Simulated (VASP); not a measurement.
# Na2H2Pt (P1) in VASP: single point with PBEsol

Aim: the single point of Na2H2Pt with PBEsol.

Everything below comes from runs of VASP 6.6.1. Logs are shortened: lines on timing, memory, paths and dates and some standing lists are left out, and cuts for length are marked.

### 1 The cell of the first run

The typed cell holds 5 atoms: a = 3.050 Å, b = 4.442 Å, c = 5.427 Å, α = 65.68°, β = 73.60°, γ = 89.99°.

### 2 Single point, PBEsol

File INCAR:

```
  PREC = Accurate
  ENCUT = 500
  EDIFF = 1E-6
  ISMEAR = 1
  SIGMA = 0.0781
  LREAL = False
  LASPH = True
  NELM = 120
  ALGO = Normal
  ISIF = 2
  LWAVE = False
  LCHARG = False
  GGA = PS
  NBANDS = 21
  GGA_COMPAT = False
```

File KPOINTS:

```
Automatic mesh
0
Gamma
  6 5 4
  0 0.5 0.5
```

File POSCAR:

```
Na2H2Pt
1.0
    0.0001460000      3.0500940000     -0.0023540000
    4.4423030000      0.0002150000     -0.0065920000
    2.2281170000      1.5287730000     -4.7065770000
Na H Pt
2 2 1
Direct
    0.3146470000      0.2937880000      0.3497470000
    0.6474360000      0.6722730000      0.6408280000
    0.4645670000      0.8262670000      0.2462380000
    0.6555570000      0.2117610000      0.7066520000
    0.0798830000      0.0019650000      0.9946750000
```

Potentials or basis: VASP PAW PBE potentials, release 64 (Na_pv, H, Pt).

The run is started by

```sh
> cat potpaw_PBE.64/Na_pv/POTCAR potpaw_PBE.64/H/POTCAR potpaw_PBE.64/Pt/POTCAR > POTCAR
> mpirun -np 1 vasp_std > vasp.out
```

OUTCAR:

```text
PREC = Accurate
   ENCUT = 500
   EDIFF = 1E-6
   ISMEAR = 1
   LREAL = False
   LASPH = True
   NELM = 120
   ISIF = 2
   GGA = PS

 ion  position               nearest neighbor table
   1  0.315  0.294  0.350-   5 2.96   5 3.05
   2  0.647  0.672  0.641-   5 2.99   5 3.04   5 3.06
   3  0.465  0.826  0.246-   5 1.92   5 1.97
   4  0.656  0.212  0.707-   5 1.91
   5  0.080  0.002  0.995-   4 1.91   3 1.92   3 1.97   1 2.96   2 2.99   2 3.04   1 3.05   2 3.06

  LATTYP: Found a triclinic cell.
 ALAT       =     5.4116610221
 B/A-ratio  =     0.8208769688
 C/A-ratio  =     0.5636152929
 COS(alpha) =     0.0000974108
 COS(beta)  =     0.2805083317
 COS(gamma) =     0.4079029179

  Lattice vectors:

 A1 = (   2.2143320000,   1.5215360000,   4.6976310000)
 A2 = (   4.4423030000,   0.0002150000,  -0.0065920000)
 A3 = (   0.0001460000,   3.0500940000,  -0.0023540000)

Analysis of symmetry for initial positions (statically):
=====================================================================
 Subroutine PRICEL returns:
 Original cell was already a primitive cell.

 Routine SETGRP: Setting up the symmetry group for a
 triclinic supercell.

 Subroutine GETGRP returns: Found  1 space group operations
 (whereof  1 operations were pure point group operations)
 out of a pool of  2 trial point group operations.

The static configuration has the point symmetry C_1 .

Analysis of symmetry for dynamics (positions and initial velocities):
=====================================================================
 Subroutine PRICEL returns:
 Original cell was already a primitive cell.

 Routine SETGRP: Setting up the symmetry group for a
 triclinic supercell.

 Subroutine GETGRP returns: Found  1 space group operations
 (whereof  1 operations were pure point group operations)
 out of a pool of  2 trial point group operations.

The dynamic configuration has the point symmetry C_1 .

 Subroutine INISYM returns: Found  1 space group operations
 (whereof  1 operations are pure point group operations),
 and found     1 'primitive' translations

----------------------------------------------------------------------------------------

                                     Primitive cell

  volume of cell :      63.7107

  direct lattice vectors                    reciprocal lattice vectors
     0.000146000  3.050094000 -0.002354000     0.000142296  0.327941004  0.106587952
     4.442303000  0.000215000 -0.006592000     0.225266742  0.000071539  0.106665635
     2.228117000  1.528773000 -4.706577000    -0.000315578 -0.000164120 -0.212671342

  length of vectors
     3.050094912  4.442307896  5.427109664     0.344827948  0.249244193  0.212671640

  position of ions in fractional coordinates (direct lattice)
     0.314647000  0.293788000  0.349747000
     0.647436000  0.672273000  0.640828000
     0.464567000  0.826267000  0.246238000
     0.655557000  0.211761000  0.706652000
     0.079883000  0.001965000  0.994675000

  ion indices of the primitive-cell ions
   primitive index   ion index
                 1           1
                 2           2
                 3           3
                 4           4
                 5           5

----------------------------------------------------------------------------------------

 KPOINTS: Automatic mesh

Automatic generation of k-mesh.
 Grid dimensions read from file:
 generate k-points for:    6    5    4

 Generating k-lattice:

  Cartesian coordinates                     Fractional coordinates (reciprocal lattice)
     0.000023716  0.054656834  0.017764659     0.166666667  0.000000000  0.000000000
     0.045053348  0.000014308  0.021333127    -0.000000000  0.200000000 -0.000000000
    -0.000078895 -0.000041030 -0.053167836    -0.000000000  0.000000000  0.250000000

  Length of vectors
     0.057471325  0.049848839  0.053167910

  Shift w.r.t. Gamma in fractional coordinates (k-lattice)
     0.000000000  0.500000000  0.500000000

 Subroutine IBZKPT returns following result:
 ===========================================

 Found     60 irreducible k-points:

 Following reciprocal coordinates:
            Coordinates               Weight
  0.000000  0.100000  0.125000      2.000000
  0.166667  0.100000  0.125000      2.000000
  0.333333  0.100000  0.125000      2.000000
  0.500000  0.100000  0.125000      2.000000
 -0.333333  0.100000  0.125000      2.000000
 -0.166667  0.100000  0.125000      2.000000
[... 16 lines left out ...]
 -0.333333 -0.300000  0.125000      2.000000
 -0.166667 -0.300000  0.125000      2.000000
 [... further k-points ...]
   k-points           NKPTS =     60   k-points in BZ     NKDIM =     60   number of bands    NBANDS=     21
   number of dos      NEDOS =    301   number of ions     NIONS =      5
   total plane-waves  NPLWV =  30720
   dimension x,y,z NGX =    24 NGY =   32 NGZ =   40
   dimension x,y,z NGXF=    48 NGYF=   64 NGZF=   80
   ions per type =               2   2   1
   NGX,Y,Z   is equivalent  to a cutoff of  13.08, 11.98, 12.25 a.u.
   NGXF,Y,Z  is equivalent  to a cutoff of  26.16, 23.95, 24.51 a.u.
 SYSTEM =  unknown system
   PREC   = accura    normal or accurate (medium, high low for compatibility)
   ISTART =      0    job   : 0-new  1-cont  2-samecut
   ICHARG =      2    charge: 1-file 2-atom 10-const
   ISPIN  =      1    spin polarized calculation?
   LNONCOLLINEAR =      F non collinear calculations
   LSORBIT =      F    spin-orbit coupling
   LASPH  =      T    aspherical Exc in radial PAW
   ENCUT  =  500.0 eV  36.75 Ry    6.06 a.u.   5.56  8.10  9.89*2*pi/ulx,y,z
   NELM   =    120;   NELMIN=  2; NELMDL= -5     # of ELM steps
   EDIFF  = 0.1E-05   stopping-criterion for ELM
   LREAL  =      F    real-space projection
[... 7 lines left out ...]
   TEBEG  =    0.0;   TEEND  =   0.0 temperature during run
   PSTRESS=    0.0 pullay stress
   NELECT =      26.0000    total number of electrons
   NUPDOWN=      -1.0000    fix difference up-down
   EMIN   =  10.00;   EMAX   =-10.00  energy-range for DOS
   EFERMI =   0.00;   METHOD = LEGACY
   ISMEAR =     1;   SIGMA  =   0.08  broadening in eV -4-tet -1-fermi 0-gaus
   EFERMI_NEDOS =   21; number of points for ismear=-14 and -15
   IALGO  =     38    algorithm
   IMIX   =      4    mixing-type and parameters
     AMIX     =   0.40;   BMIX     =  1.00
     AMIX_MAG =   1.60;   BMIX_MAG =  1.00
  volume/ion in A,a.u.               =      12.74        85.99
  Fermi-wavevector in a.u.,A,eV,Ry     =   1.214307  2.294707 20.062352  1.474541
  Thomas-Fermi vector in A             =   2.349731
   LORBIT       =      0    0 simple, 1 ext, 2 COOP (PROOUT), +10 PAW based schemes
   GGA     = PS    functional components
   LHFCALC =     F    Hartree Fock is set to
   AEXX    =    0.0000 exact exchange contribution
   IVDW    =     0    specifies the selected vdW correction
   LEPSILON=     F    determine dielectric tensor
   LRPA    =     F    only Hartree local field effects (RPA)
 non-spin polarized calculation
 Methfessel and Paxton  Order N= 1 SIGMA  =   0.08
  energy-cutoff  :      500.00
  volume of cell :       63.71
 maximum number of plane-waves:      1632
 NGX is ok and might be reduce to    24
   NGX = 11   NGY = 17   NGZ = 19

 number of electron      25.9999998 magnetization

 Free energy of the ion-electron system (eV)
  ---------------------------------------------------
  ext. energy  EPLUGINS =         0.00000000
  ---------------------------------------------------
  free energy    TOTEN  =       -16.54460814 eV

  energy without entropy =      -16.54487140  energy(sigma->0) =      -16.54469589

 E-fermi :   4.2575     XC(G=0):  -9.7851

 val. band max:        4.1863326594   @ k =   0.5000  -0.1000   0.3750
 cond. band min:       4.2621444417   @ k =   0.5000   0.1000   0.3750
 fundamental gap:      0.0758117822
 Fermi energy:         4.2575362126

 k-point     1 :       0.0000    0.1000    0.1250
  band No.  band energies     occupation
      1     -20.2880      2.00000
      2     -20.1910      2.00000
      3     -20.1802      2.00000
      4     -20.1229      2.00000
      5     -20.1161      2.00000
      6     -20.1042      2.00000
[... 13 lines left out ...]
     20      14.7446      0.00000
     21      15.3822      0.00000

 k-point     2 :       0.1667    0.1000    0.1250
  band No.  band energies     occupation
      1     -20.2767      2.00000
      2     -20.2218      2.00000
      3     -20.1873      2.00000
      4     -20.1392      2.00000
      5     -20.1268      2.00000
      6     -20.1031      2.00000
[... 13 lines left out ...]
     20      13.0512      0.00000
     21      15.5964      0.00000

 k-point     3 :       0.3333    0.1000    0.1250
  band No.  band energies     occupation
      1     -20.2980      2.00000
      2     -20.2569      2.00000
      3     -20.2163      2.00000
      4     -20.1495      2.00000
      5     -20.1418      2.00000
      6     -20.0970      2.00000
[... 13 lines left out ...]
     20      12.8273      0.00000
     21      13.5091      0.00000

 k-point     4 :       0.5000    0.1000    0.1250
  band No.  band energies     occupation
      1     -20.3301      2.00000
      2     -20.2819      2.00000
      3     -20.2030      2.00000
      4     -20.1604      2.00000
      5     -20.1394      2.00000
      6     -20.0962      2.00000
[... 13 lines left out ...]
     20      12.7957      0.00000
     21      13.0918      0.00000

 k-point     5 :      -0.3333    0.1000    0.1250
  band No.  band energies     occupation
      1     -20.2969      2.00000
      2     -20.2585      2.00000
      3     -20.2184      2.00000
      4     -20.1484      2.00000
      5     -20.1374      2.00000
      6     -20.1003      2.00000
[... 13 lines left out ...]
     20      12.9418      0.00000
     21      13.4697      0.00000
[... 382 lines left out ...]
     20      13.4270      0.00000
     21      14.9866      0.00000

 k-point    22 :       0.5000   -0.3000    0.1250
  band No.  band energies     occupation
      1     -20.3397      2.00000
      2     -20.3013      2.00000
      3     -20.1819      2.00000
      4     -20.1508      2.00000
      5     -20.1435      2.00000
      6     -20.0996      2.00000
[... 13 lines left out ...]
     20      12.6553      0.00000
     21      13.3991      0.00000

 k-point    23 :      -0.3333   -0.3000    0.1250
  band No.  band energies     occupation
      1     -20.3096      2.00000
      2     -20.2742      2.00000
      3     -20.2008      2.00000
      4     -20.1509      2.00000
      5     -20.1312      2.00000
      6     -20.0998      2.00000
[... 13 lines left out ...]
     20      12.6894      0.00000
     21      13.6071      0.00000

 k-point    24 :      -0.1667   -0.3000    0.1250
  band No.  band energies     occupation
      1     -20.2803      2.00000
      2     -20.2257      2.00000
      3     -20.1971      2.00000
      4     -20.1424      2.00000
      5     -20.1235      2.00000
      6     -20.0950      2.00000
[... 13 lines left out ...]
     20      13.3856      0.00000
     21      14.9517      0.00000

 [... further k-points ...]
[... 5 lines left out ...]
  --------------------------------------------------------------------------------------
  -------------------------------------------------------------------------------------
  Total        3.6078307     -4.0855407     -1.7180778     -0.0646205     -1.0994402     -0.1841176
  in kB       90.7286202   -102.7419233    -43.2056946     -1.6250561    -27.6483860     -4.6301333
  external PRESSURE =     -18.4063325 kB  Pullay stress =       0.0000000 kB

 VOLUME and BASIS-vectors are now :
 -----------------------------------------------------------------------------
  energy-cutoff  :      500.00
  volume of cell :       63.71
      direct lattice vectors                 reciprocal lattice vectors
     0.000146000  3.050094000 -0.002354000     0.000142296  0.327941004  0.106587952
     4.442303000  0.000215000 -0.006592000     0.225266742  0.000071539  0.106665635
     2.228117000  1.528773000 -4.706577000    -0.000315578 -0.000164120 -0.212671342

 POSITION                                       TOTAL-FORCE (eV/Angst)
 -----------------------------------------------------------------------------------
      2.08442      1.49445     -1.64879         0.140260      0.054865      0.749808
      4.41437      2.95457     -3.02206         0.664573      0.225390     -0.706339
      4.21924      1.79359     -1.16548         0.310650      0.158907      1.184367
      2.51531      3.07987     -3.32885        -1.010060     -0.455693     -1.257365
      2.22499      1.76428     -4.68172        -0.105423      0.016531      0.029528
 -----------------------------------------------------------------------------------
    total drift:                               -0.000381     -0.000632     -0.000384

  FREE ENERGIE OF THE ION-ELECTRON SYSTEM (eV)
  ---------------------------------------------------
  free  energy   TOTEN  =       -16.5446081369 eV

  energy  without entropy=      -16.5448714043  energy(sigma->0) =      -16.54469589
```

Wall time 73 s (1 thread of Intel Xeon 8259CL, shared host); peak memory 0.23 GiB.

Results:

| Item | Value |
| --- | --- |
| Free energy | -16.5446 eV |
| Pressure | -1.8 GPa |
| Largest force | 1.676 eV/Å |
| Band gap on the k mesh | zero (bands 13 and 14 overlap by 2.44 eV) |

Forces in eV/Å, atoms in the order of the input:
```
Na   0.140  0.055  0.750
Na   0.665  0.225 -0.706
H    0.311  0.159  1.184
H   -1.010 -0.456 -1.257
Pt  -0.105  0.017  0.030
```

Caveat: the k points lie up to 0.36 Å⁻¹ apart, too coarse for converged energies and pressures of a metal; the PAW data sets were made with another functional, which shifts forces and pressure a little; spin-orbit coupling is left out, which moves the levels of the heavy elements.

The gap in the log of VASP goes by the Fermi energy; the results here count the filled bands.